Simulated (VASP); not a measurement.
Set up this calculation in VASP 6.6.1, as the native input.

```yaml
Task: single point
Functional: PBE
Potentials_or_basis: VASP PAW PBE potentials, release 64 (Si, Ru_pv)
Cutoff: 520 eV
k_mesh: 12 × 12 × 6
Occupations: gaussian, width 0.1 eV
Spin: no spin polarisation
Dipole_correction: no
Further_INCAR_settings: ALGO = Normal; EDIFF = 1e-06; NBANDS = 23
```

The structure of Si4Ru lies in POSCAR:

```
Si4Ru
1.0
    3.0140954748      0.0000000000      0.0000000000
    0.0000000000      3.0140954748      0.0000000000
    0.0000000000      0.0000000000      8.1654418024
Si Ru
4 1
Direct
    0.5000000000      0.5000000000      0.8459131373
    0.5000000000      0.5000000000      0.1540868627
    0.0000000000      0.0000000000      0.3219499219
    0.0000000000      0.0000000000      0.6780500781
    0.5000000000      0.5000000000      0.5000000000
```

The cell was generated, and may not be a known phase.

One way to write it, as run:

INCAR

```
PREC     = Accurate       # precision mode
ENCUT    = 520            # plane-wave cutoff, eV
EDIFF    = 1E-6           # SCF threshold, eV
ISMEAR   = 0              # smearing method
SIGMA    = 0.1            # smearing width, eV
LREAL    = False          # projectors in reciprocal space
LASPH    = True           # aspherical terms in the spheres
NELM     = 60             # most SCF steps
ALGO     = Normal         # electronic algorithm
ISIF     = 2              # what is computed and relaxed
LWAVE    = False          # write WAVECAR
LCHARG   = False          # write CHGCAR
GGA      = PE             # functional
NBANDS   = 23             # bands
```

KPOINTS

```
Automatic mesh
0
Gamma
  12 12 6
```

Potentials or basis: VASP PAW PBE potentials, release 64 (Si, Ru_pv).

Command:

```sh
$ cat potpaw_PBE.64/Si/POTCAR potpaw_PBE.64/Ru_pv/POTCAR > POTCAR
$ mpirun -np 1 vasp_std > vasp.out
```

Results of the run:

* Pressure: 0.0 GPa
* Largest force: 0.005 eV/Å
* Band gap on the k mesh: zero (bands 15 and 16 overlap by 2.96 eV)

It took 85 s on 1 thread of AMD EPYC 9R45 96-Core Processor (Zen 5), on a shared host, peak memory 0.27 GiB.
